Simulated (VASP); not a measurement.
# CuNi4P2Pd9 in VASP: a series of runs, part 2 of 2

VASP 6.6.1. Earlier steps stand in the parts before.

## (3) Single point, PBE

INCAR reads:

```
SYSTEM = CuNi4P2Pd9
  PREC = Accurate
  ENCUT = 520
  EDIFF = 1E-7
  ISMEAR = -1
  SIGMA = 0.2068
  LREAL = Auto
  LASPH = .True.
  NELM = 80
  ALGO = Normal
  ISIF = 2
  LWAVE = .False.
  LCHARG = .False.
  GGA = PE
  ISYM = 0
  NBANDS = 90
```

KPOINTS reads:

```
Automatic mesh
0
Gamma
  1 1 1
  0.25 0.25 0.25
```

POSCAR reads:

```
CuNi4P2Pd9
1.0
    6.1000500000      0.1012340000      0.0604580000
    0.1012340000      6.3978840000      0.1773740000
    0.0604580000      0.1773740000      5.9702840000
Pd Ni P Cu
9 4 2 1
Direct
    0.6061771886      0.1361637697      0.5995143325
    0.6165782643      0.5759037169      0.2125065684
    0.2757514751      0.2575742978      0.3191792273
    0.6625834537      0.8483650796      0.9491450695
    0.2985954532      0.8760257032      0.2766254223
    0.3434917289      0.2295150473      0.9308371553
    0.5383842373      0.5355380907      0.6557704512
    0.9087699345      0.4109765566      0.8748083059
    0.0173696670      0.0123557228      0.6389781928
    0.7024781710      0.2163645097      0.1866186158
    0.0081558327      0.0449757741      0.0400597998
    0.1479601594      0.6024636880      0.5874627121
    0.9420490454      0.3744000785      0.4259436836
    0.3245267825      0.8228031708      0.7586546754
    0.1433281311      0.5984102982      0.1529121964
    0.7824486931      0.8656549359      0.3664219388
```

Potentials or basis: VASP PAW PBE potentials, release 64 (Pd, Ni, P, Cu).

Run with:

```console
> cat potpaw_PBE.64/Pd/POTCAR potpaw_PBE.64/Ni/POTCAR potpaw_PBE.64/P/POTCAR potpaw_PBE.64/Cu/POTCAR > POTCAR
> mpirun -np 1 vasp_std > vasp.out
```

OUTCAR:

```text
SYSTEM = CuNi4P2Pd9
   PREC = Accurate
   ENCUT = 520
   EDIFF = 1E-7
   ISMEAR = -1
   LREAL = Auto
   LASPH = .True.
   NELM = 80
   ISIF = 2
   GGA = PE
   ISYM = 0

 ion  position               nearest neighbor table
   1  0.606  0.136  0.600-  16 2.49  10 2.55   6 2.60   7 2.62   9 2.62   3 2.71   4 2.72  13 2.74
                            14 2.80   8 3.14   5 3.28
   2  0.617  0.576  0.213-   4 2.30  10 2.36  16 2.38  13 2.64   7 2.68   5 2.72   8 2.89  15 2.91
                             3 2.99   6 3.36   7 3.39
   3  0.276  0.258  0.319-  13 2.24   6 2.36  15 2.46   5 2.47   1 2.71  10 2.71  11 2.80   9 2.88
                            12 2.88   2 2.99   7 3.24
   4  0.663  0.848  0.949-   2 2.30  14 2.39  11 2.57  16 2.62   1 2.72  10 2.84   7 2.87   5 2.94
                             9 3.00   6 3.07   8 3.18
   5  0.299  0.876  0.277-  15 2.21   3 2.47  11 2.47  12 2.65   2 2.72  14 2.89   9 2.89   4 2.94
                             6 2.99  16 3.01  14 3.13   1 3.28   7 3.37
   6  0.343  0.230  0.931-   3 2.36  11 2.45   1 2.60  10 2.69   7 2.77  14 2.86   8 2.88  15 2.99
                             5 2.99   4 3.07   9 3.09   2 3.36
   7  0.538  0.536  0.656-  14 2.32  12 2.44   1 2.62   2 2.68   8 2.71   6 2.77   4 2.87  13 2.98
                            16 3.06   3 3.24   5 3.37   2 3.39
   8  0.909  0.411  0.875-  10 2.52  12 2.52  11 2.55  15 2.59  13 2.71   7 2.71   6 2.88   2 2.89
                             9 3.03   1 3.14   4 3.18
   9  0.017  0.012  0.639-  14 2.30  11 2.42  16 2.44  13 2.61   1 2.62  12 2.75   3 2.88   5 2.89
                             4 3.00   8 3.03   6 3.09
  10  0.702  0.216  0.187-  11 2.31  13 2.36   2 2.36  16 2.47   8 2.52   1 2.55   6 2.69   3 2.71
                             4 2.84
  11  0.008  0.045  0.040-  10 2.31   9 2.42   6 2.45   5 2.47   8 2.55   4 2.57  16 2.60   3 2.80
                            14 2.92  15 2.99
  12  0.148  0.602  0.587-  14 2.12  13 2.23   7 2.44   8 2.52  15 2.60   5 2.65   9 2.75   3 2.88

  13  0.942  0.374  0.426-  12 2.23   3 2.24  10 2.36  15 2.45   9 2.61   2 2.64   8 2.71   1 2.74
                             7 2.98
  14  0.325  0.823  0.759-  12 2.12   9 2.30   7 2.32   4 2.39   1 2.80   6 2.86   5 2.89  15 2.90
                            11 2.92   5 3.13
  15  0.143  0.598  0.153-   5 2.21  13 2.45   3 2.46   8 2.59  12 2.60  14 2.90   2 2.91   6 2.99
                            11 2.99
  16  0.782  0.866  0.366-   2 2.38   9 2.44  10 2.47   1 2.49  11 2.60   4 2.62   5 3.01   7 3.06

IMPORTANT INFORMATION: All symmetrisations will be switched off!
NOSYMM: (Re-)initialisation of all symmetry stuff for point group C_1.

----------------------------------------------------------------------------------------

                                     Primitive cell

  volume of cell :     232.7304

  direct lattice vectors                    reciprocal lattice vectors
     6.100050000  0.101234000  0.060458000     0.163991124 -0.002550900 -0.001584868
     0.101234000  6.397884000  0.177374000    -0.002550900  0.156470203 -0.004622816
     0.060458000  0.177374000  5.970284000    -0.001584868 -0.004622816  0.167649610

  length of vectors
     6.101189515  6.401142830  5.973224234     0.164018620  0.156559260  0.167720822

  position of ions in fractional coordinates (direct lattice)
     0.606177189  0.136163770  0.599514333
     0.616578264  0.575903717  0.212506568
     0.275751475  0.257574298  0.319179227
     0.662583454  0.848365080  0.949145069
     0.298595453  0.876025703  0.276625422
     0.343491729  0.229515047  0.930837155
[... 8 lines left out ...]
     0.143328131  0.598410298  0.152912196
     0.782448693  0.865654936  0.366421939

  ion indices of the primitive-cell ions
   primitive index   ion index
                 1           1
                 2           2
                 3           3
                 4           4
[... 46 lines left out ...]
   dimension x,y,z NGXF=    96 NGYF=   96 NGZF=   96
   ions per type =               9   4   2   1
[... 21 lines left out ...]
   TEBEG  =    0.0;   TEEND  =   0.0 temperature during run
   PSTRESS=    0.0 pullay stress
   NELECT =     151.0000    total number of electrons
   NUPDOWN=      -1.0000    fix difference up-down
   EMIN   =  10.00;   EMAX   =-10.00  energy-range for DOS
   EFERMI =   0.00;   METHOD = LEGACY
   ISMEAR =    -1;   SIGMA  =   0.21  broadening in eV -4-tet -1-fermi 0-gaus
   EFERMI_NEDOS =   21; number of points for ismear=-14 and -15
   IALGO  =     38    algorithm
   IMIX   =      4    mixing-type and parameters
     AMIX     =   0.40;   BMIX     =  1.00
     AMIX_MAG =   1.60;   BMIX_MAG =  1.00
  volume/ion in A,a.u.               =      14.55        98.16
  Fermi-wavevector in a.u.,A,eV,Ry     =   1.417260  2.678232 27.329002  2.008625
  Thomas-Fermi vector in A             =   2.538508
   LORBIT       =      0    0 simple, 1 ext, 2 COOP (PROOUT), +10 PAW based schemes
   GGA     = PE    functional components
   LHFCALC =     F    Hartree Fock is set to
   AEXX    =    0.0000 exact exchange contribution
   IVDW    =     0    specifies the selected vdW correction
   LEPSILON=     F    determine dielectric tensor
   LRPA    =     F    only Hartree local field effects (RPA)
 non-spin polarized calculation
  energy-cutoff  :      520.00
  volume of cell :      232.73
 maximum number of plane-waves:      6273
 NGX is ok and might be reduce to    48
   NGX = 23   NGY = 23   NGZ = 23

 number of electron     150.9999992 magnetization

 Free energy of the ion-electron system (eV)
  ---------------------------------------------------
  ext. energy  EPLUGINS =         0.00000000
  ---------------------------------------------------
  free energy    TOTEN  =       -80.66438504 eV

  energy without entropy =      -78.17390614  energy(sigma->0) =      -79.41914559

 E-fermi :   8.8052     XC(G=0): -12.4346

 val. band max:        8.7491067776   @ k =   0.2500   0.2500   0.2500
 cond. band min:       8.8339469731   @ k =   0.2500   0.2500   0.2500
 fundamental gap:      0.0848401955
 Fermi energy:         8.8051510282

 k-point     1 :       0.2500    0.2500    0.2500
  band No.  band energies     occupation
      1      -3.1780      2.00000
      2      -2.1744      2.00000
      3       2.0338      2.00000
      4       2.6697      2.00000
      5       2.9525      2.00000
      6       3.0706      2.00000
[... 79 lines left out ...]
     86      12.1946      0.00000
     87      12.7448      0.00000
 [bands above 87 left out]

------------------------ aborting loop because EDIFF is reached ----------------------------------------

  FORCE on cell =-STRESS in cart. coord.  units (eV):
  Direction    XX          YY          ZZ          XY          YZ          ZX
  --------------------------------------------------------------------------------------
  -------------------------------------------------------------------------------------
  Total        8.0422448     14.5992092     13.8085117     -2.0935777     -1.2705183     -1.8059217
  in kB       55.3649257    100.5047905     95.0614211    -14.4127391     -8.7465815    -12.4324393
  external PRESSURE =      83.6437124 kB  Pullay stress =       0.0000000 kB

 VOLUME and BASIS-vectors are now :
 -----------------------------------------------------------------------------
  energy-cutoff  :      520.00
  volume of cell :      232.73
      direct lattice vectors                 reciprocal lattice vectors
     6.100050000  0.101234000  0.060458000     0.163991124 -0.002550900 -0.001584868
     0.101234000  6.397884000  0.177374000    -0.002550900  0.156470203 -0.004622816
     0.060458000  0.177374000  5.970284000    -0.001584868 -0.004622816  0.167649610

 POSITION                                       TOTAL-FORCE (eV/Angst)
 -----------------------------------------------------------------------------------
      3.74774      1.03886      3.64007        -0.609494     -0.360845     -0.436779
      3.83231      3.78468      1.40815        -1.404132     -3.265847      1.538436
      1.72747      1.73246      1.96795         1.787401      1.988204      2.778723
      4.18506      5.66317      5.85720         0.157282      2.560034     -2.661320
      1.92686      5.68400      1.82497         0.919959     -1.163401      0.243061
      2.17483      1.66829      5.61884         0.599974     -0.064998     -2.623525
[... 8 lines left out ...]
      0.94413      3.87019      1.02774        -1.244478     -1.852802      0.680652
      4.88276      5.68256      2.38849         0.531893     -0.247123     -0.045179
 -----------------------------------------------------------------------------------
    total drift:                               -0.005582     -0.002351     -0.003531

  FREE ENERGIE OF THE ION-ELECTRON SYSTEM (eV)
  ---------------------------------------------------
  free  energy   TOTEN  =       -80.6643850353 eV

  energy  without entropy=      -78.1739061449  energy(sigma->0) =      -79.41914559
```

Wall time 1.8 min (1 thread of Intel Xeon Platinum 8488C (Sapphire Rapids), shared host); peak memory 0.33 GiB.

Results:

* Free energy: -80.6644 eV
* Pressure: 8.4 GPa
* Largest force: 3.874 eV/Å
* Band gap on the k mesh: zero (an odd number of electrons rules out a gap without spin polarisation)

Forces in eV/Å, atoms in the order of the input:
```
Pd  -0.609 -0.361 -0.437
Pd  -1.404 -3.266  1.538
Pd   1.787  1.988  2.779
Pd   0.157  2.560 -2.661
Pd   0.920 -1.163  0.243
Pd   0.600 -0.065 -2.624
Pd   0.988  0.541  0.392
Pd   0.369  0.568 -0.024
Pd   1.083  0.373  0.235
Ni  -0.768 -1.344 -0.436
Ni  -0.510 -0.345  0.900
Ni  -0.431  0.472 -0.395
Ni  -2.651  0.777  0.031
P    1.181  1.364 -0.177
P   -1.244 -1.853  0.681
Cu   0.532 -0.247 -0.045
```

Stress tensor (GPa, compression positive):
```
 5.54 -1.44 -1.24
-1.44 10.05 -0.87
-1.24 -0.87  9.51
```

Levels at points of the mesh, in eV from the Fermi level:
```tsv
k point	band 73	band 74	band 75	band 76	band 77	band 78	band 79	band 80
(0.25, 0.25, 0.25)	-0.37	-0.30	-0.24	-0.06	0.03	0.09	0.51	0.62
```

Caveat: the k points lie up to 1.05 Å⁻¹ apart, too coarse for converged energies and pressures of a metal; the atoms stand as in a frame of molecular dynamics. Spin polarisation is off, so any magnetic state and its effect on volume and gap are missing.

## (4) Single point, PBE

INCAR reads:

```
ALGO = Normal
EDIFF = 1E-7
ENCUT = 520
GGA = PE
ISIF = 2
ISMEAR = -1
ISYM = 0
LASPH = True
LCHARG = False
LREAL = Auto
LWAVE = False
NBANDS = 90
NELM = 100
PREC = Accurate
SIGMA = 0.2068
```

KPOINTS is that of step 3.

POSCAR reads:

```
CuNi4P2Pd9
1.0
    6.1000500000      0.1012340000      0.0604580000
    0.1012340000      6.3978840000      0.1773740000
    0.0604580000      0.1773740000      5.9702840000
Pd Ni P Cu
9 4 2 1
Direct
    0.5790349625      0.1082922709      0.5162909287
    0.6280779902      0.5444983289      0.1815824531
    0.2821779824      0.2749106645      0.3308063870
    0.6618186991      0.8545975659      0.8812980047
    0.3790883769      0.8594341740      0.2091863298
    0.3645752208      0.3011893774      0.8960157250
    0.5976222070      0.5476781855      0.5940488067
    0.9318936019      0.4631514303      0.8599318818
    0.0881025528      0.0276522650      0.6899942621
    0.6851903243      0.1903270682      0.1149093896
    0.0394971846      0.0355592137      0.0540937080
    0.1215212559      0.6771440162      0.5721867377
    0.9211258350      0.3611956703      0.4808638674
    0.4190214055      0.8285898002      0.6239209921
    0.1126570648      0.6270626756      0.1944028733
    0.8281237022      0.8199767322      0.3499369116
```

Run with:

```console
> cat potpaw_PBE.64/Pd/POTCAR potpaw_PBE.64/Ni/POTCAR potpaw_PBE.64/P/POTCAR potpaw_PBE.64/Cu/POTCAR > POTCAR
> mpirun -np 1 vasp_std > vasp.out
```

Run time: 1.8 min. Hardware: 1 thread of Intel Xeon Platinum 8488C (Sapphire Rapids), shared host; peak memory 0.33 GiB.

Results (log left out):

```yaml
Free_energy: -81.5122 eV
Pressure: 11.0 GPa
Largest_force: 3.635 eV/Å
Band_gap_on_the_k_mesh: zero (an odd number of electrons rules out a gap without spin polarisation)
```

Forces on the atoms (eV/Å):
```
Pd   3.366  0.829  1.096
Pd   0.062 -1.482 -1.553
Pd  -2.120  1.946 -1.296
Pd   1.990  0.419  0.799
Pd  -0.811  1.489  1.034
Pd  -0.363  0.011 -0.700
Pd  -0.406 -1.911  1.592
Pd   0.781 -0.630  1.759
Pd  -0.301  0.795 -2.328
Ni   0.958 -1.361 -0.289
Ni  -0.453  0.561  2.452
Ni   0.582 -1.109 -1.130
Ni   0.178 -0.576 -1.563
P   -2.683  1.163  0.298
P   -0.821 -1.275 -0.112
Cu   0.042  1.130 -0.060
```

Stress tensor (GPa, compression positive):
```
10.25 -4.29 -0.85
-4.29 10.32 -0.18
-0.85 -0.18 12.29
```

Levels at points of the mesh, in eV from the Fermi level:
| k point | band 75 | band 76 | band 77 | band 78 | band 79 | band 80 |
| --- | --- | --- | --- | --- | --- | --- |
| (0.25, 0.25, 0.25) | -0.26 | -0.14 | 0.00 | 0.18 | 0.64 | 0.76 |

Caveat: the k points lie up to 1.05 Å⁻¹ apart, too coarse for converged energies and pressures of a metal; the atoms stand as in a frame of molecular dynamics.

## (5) Single point, PBE

INCAR reads:

```
SYSTEM = CuNi4P2Pd9
ALGO = Normal ; EDIFF = 1E-6
ENCUT = 520 ; GGA = PE
ISIF = 2 ; ISMEAR = -1
ISYM = 0 ; LASPH = .True.
LCHARG = .False. ; LREAL = Auto
LWAVE = .False. ; NBANDS = 90
NELM = 60 ; PREC = Accurate
SIGMA = 0.1491
```

KPOINTS is that of step 4.

POSCAR reads:

```
CuNi4P2Pd9
1.0
    6.1000500000      0.1012340000      0.0604580000
    0.1012340000      6.3978840000      0.1773740000
    0.0604580000      0.1773740000      5.9702840000
Pd Ni P Cu
9 4 2 1
Direct
    0.5940832837      0.1277106858      0.5650964607
    0.6011949276      0.5243327449      0.1435472686
    0.2662327218      0.2982979192      0.2994672962
    0.7204795983      0.8434409909      0.8630540427
    0.3970610736      0.8936757619      0.2226541714
    0.3951862472      0.2671431052      0.8763466845
    0.5921631391      0.5276561630      0.6103658581
    1.0376099841      0.4854315068      0.8535023204
    0.1145582942      0.0280345043      0.6498996434
    0.6850570264      0.1179323888      0.1237903729
    0.0628745062      0.1026750775      0.0499381343
    0.1357397626      0.6699371365      0.5190751421
    0.8933351065      0.3612554004      0.3993988277
    0.4145343206      0.8131036168      0.6462864485
    0.0712752959      0.6113533523      0.1818681739
    0.7949021090      0.8073025457      0.3732330533
```

Run with:

```console
> cat potpaw_PBE.64/Pd/POTCAR potpaw_PBE.64/Ni/POTCAR potpaw_PBE.64/P/POTCAR potpaw_PBE.64/Cu/POTCAR > POTCAR
> mpirun -np 1 vasp_std > vasp.out
```

It took 1.8 min on 1 thread of Intel Xeon Platinum 8488C (Sapphire Rapids), shared host; peak memory 0.33 GiB.

The run converged. Its results:

```
Free energy            : -81.9431 eV
Pressure               : 8.6 GPa
Largest force          : 3.013 eV/Å
Band gap on the k mesh : zero (an odd number of electrons rules out a gap without spin polarisation)
```

Forces on the atoms (eV/Å):
```
Pd   0.867 -1.112 -2.663
Pd   0.553 -0.487 -0.374
Pd   1.186  0.670  0.975
Pd   1.361 -0.837  0.439
Pd  -1.425 -0.975  0.651
Pd  -0.558 -0.031  1.574
Pd   0.827 -0.687  0.339
Pd  -1.718 -1.127 -0.091
Pd  -1.111  0.918 -0.134
Ni   1.172  1.663  0.342
Ni  -1.307 -0.896  0.069
Ni   0.209 -0.232 -0.631
Ni   0.008 -0.002 -0.017
P   -0.330  2.063 -0.230
P   -0.138  0.446  0.066
Cu   0.404  0.626 -0.314
```

Stress tensor (GPa, compression positive):
```
 7.32 -2.30 -4.20
-2.30 10.61  0.39
-4.20  0.39  7.74
```

Levels at points of the mesh, in eV from the Fermi level:
```tsv
k point	band 72	band 73	band 74	band 75	band 76	band 77	band 78	band 79	band 80	band 81
(0.25, 0.25, 0.25)	-0.39	-0.28	-0.22	-0.16	-0.06	0.07	0.14	0.70	0.81	1.24
```

Caveat: the k points lie up to 1.05 Å⁻¹ apart, too coarse for converged energies and pressures of a metal; the atoms stand as in a frame of molecular dynamics. Spin polarisation is off, so any magnetic state and its effect on volume and gap are missing.

## (6) Single point, PBE

INCAR reads:

```
PREC = Accurate
ENCUT = 520
EDIFF = 1E-6
ISMEAR = -1
SIGMA = 0.1491
LREAL = Auto
LASPH = True
NELM = 80
ALGO = Normal
ISIF = 2
LWAVE = False
LCHARG = False
GGA = PE
NBANDS = 90
ISYM = 0
```

KPOINTS is that of step 5.

POSCAR reads:

```
CuNi4P2Pd9
1.0
    6.1000500000      0.1012340000      0.0604580000
    0.1012340000      6.3978840000      0.1773740000
    0.0604580000      0.1773740000      5.9702840000
Pd Ni P Cu
9 4 2 1
Direct
    0.5842790954      0.1529474056      0.5515370393
    0.6507290676      0.5194416924      0.1973930840
    0.3058133488      0.3370908984      0.3507099454
    0.7289043705      0.8595700459      0.9057226628
    0.3862556330      0.8847202466      0.2375956299
    0.3641589533      0.2068733868      0.9247172694
    0.6327845323      0.5363841783      0.6540639449
    0.9844387209      0.4521892596      0.8532642980
    0.1076611523      0.0200251282      0.5998770050
    0.6670413025      0.1548000199      0.1697157988
    0.0345796376      0.0365033240      0.0554947878
    0.1847985861      0.6428794656      0.5181303510
    0.9552064983      0.3646964319      0.3839015800
    0.4171588744      0.8315052526      0.6942572575
    0.0000110014      0.6374476113      0.1448860226
    0.8130788500      0.8705881452      0.3789778137
```

Potentials or basis: VASP PAW PBE potentials, release 64 (Pd, Ni, P, Cu).

Run with:

```console
> cat potpaw_PBE.64/Pd/POTCAR potpaw_PBE.64/Ni/POTCAR potpaw_PBE.64/P/POTCAR potpaw_PBE.64/Cu/POTCAR > POTCAR
> mpirun -np 1 vasp_std > vasp.out
```

Run time: 1.7 min. Hardware: 1 thread of Intel Xeon Platinum 8488C (Sapphire Rapids), shared host; peak memory 0.33 GiB.

Results (log left out):

| Quantity | Value |
| --- | --- |
| Free energy | -81.3855 eV |
| Pressure | 9.5 GPa |
| Largest force | 3.842 eV/Å |
| Band gap on the k mesh | zero (an odd number of electrons rules out a gap without spin polarisation) |

Forces in eV/Å, atoms in the order of the input:
```
Pd   1.987 -2.043  2.577
Pd  -1.215  1.755 -1.242
Pd   1.091 -0.291 -2.139
Pd  -0.054 -0.147 -0.427
Pd  -0.315 -0.537  0.638
Pd  -0.243  0.856 -0.943
Pd  -1.242  0.358 -0.285
Pd   1.235 -1.441 -0.365
Pd  -0.319  1.047  1.181
Ni   1.226  0.089 -1.795
Ni  -0.033 -0.005  0.508
Ni  -0.690  0.393  0.486
Ni  -2.824 -0.688  1.242
P    0.329  0.420 -0.445
P    0.846  1.599  0.702
Cu   0.222 -1.365  0.307
```

Stress tensor (GPa, compression positive):
```
15.00 -2.31  0.64
-2.31  7.78  0.10
 0.64  0.10  5.67
```

Levels at points of the mesh, in eV from the Fermi level:
```tsv
k point	band 72	band 73	band 74	band 75	band 76	band 77	band 78	band 79	band 80	band 81
(0.25, 0.25, 0.25)	-0.39	-0.27	-0.21	-0.16	-0.08	0.05	0.18	0.53	1.00	1.21
```

Caveat: the k points lie up to 1.05 Å⁻¹ apart, too coarse for converged energies and pressures of a metal; the atoms stand as in a frame of molecular dynamics. Spin polarisation is off, so any magnetic state and its effect on volume and gap are missing.

## (7) Overview

```csv
cell,smearing,gap on the mesh (eV),pressure (GPa),largest force (eV/Å)
"as given, atomic positions A",fermi-dirac 0.2068 eV,none,14.0,3.49
"as given, atomic positions B",fermi-dirac 0.2068 eV,none,8.4,3.87
"as given, atomic positions C",fermi-dirac 0.2068 eV,none,11.0,3.64
"as given, atomic positions D",fermi-dirac 0.1491 eV,none,8.6,3.01
"as given, atomic positions E",fermi-dirac 0.1491 eV,none,9.5,3.84
```

Alike in all rows: task single point; level PBE; potentials or basis VASP PAW PBE potentials, release 64 (Pd, Ni, P, Cu); no spin polarisation; k mesh 1 × 1 × 1, shifted; cutoff (eV) 520.

Caveats: all runs use coarse meshes; the atoms stand as in a frame of molecular dynamics.

Total energies depend on the potentials used, so only differences within one code and one set of settings carry meaning.

The gap in the log of VASP goes by the Fermi energy; the results here count the filled bands.